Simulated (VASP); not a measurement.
Here is a VASP 6.6.1 calculation.

Contents of INCAR:

```
SYSTEM = Ti3Si
PREC = Accurate
ENCUT = 520
EDIFF = 1E-6
ISMEAR = 0
SIGMA = 0.1
LREAL = .FALSE.
LASPH = .TRUE.
NELM = 80
ALGO = Normal
ISIF = 2
LWAVE = .FALSE.
LCHARG = .FALSE.
GGA = PE
NBANDS = 28
```

File KPOINTS:

```
Automatic mesh
0
G
  6 6 6
  0 0 0
```

File POSCAR:

```
Ti3Si
1.0
    4.5505217000      0.0000000000      0.0000000000
   -2.2752608500      3.9408673900      0.0000000000
    0.0000000000      0.0000000000      3.5161218200
Ti Si
3 1
Direct
    0.4911826300      0.5088173700      0.0000000000
    0.4911826300      0.9823652700      0.0000000000
    0.0176347300      0.5088173700      0.0000000000
    0.0000000000      0.0000000000      0.0000000000
```

Potentials or basis: VASP PAW PBE potentials, release 64 (Ti_sv, Si).

Command:

```bash
$ cat potpaw_PBE.64/Ti_sv/POTCAR potpaw_PBE.64/Si/POTCAR > POTCAR
$ mpirun -np 1 vasp_std > vasp.out
```

Task: What does it give for the pressure?

Result: 48.8 GPa.

Task: Predict the largest force.

Result: 2.443 eV/Å.

Task: Predict the band gap on the k mesh.

Result: Zero (band 20 reaches 9.11 eV, above the bottom of band 21 at 8.42 eV).

Stress tensor (GPa, compression positive):
```
 81.87   0.00   0.00
  0.00  81.87   0.00
  0.00   0.00 -17.32
```

Caveat: forces of over 1 eV/Å act on the atoms, so gaps and moduli don't describe the material at rest.

Timing: the PBE single point behind this (4 atoms in its input) took 2.8 min of wall time on one MPI rank of AMD EPYC 7R13. The host was shared with other jobs, which can slow a run.
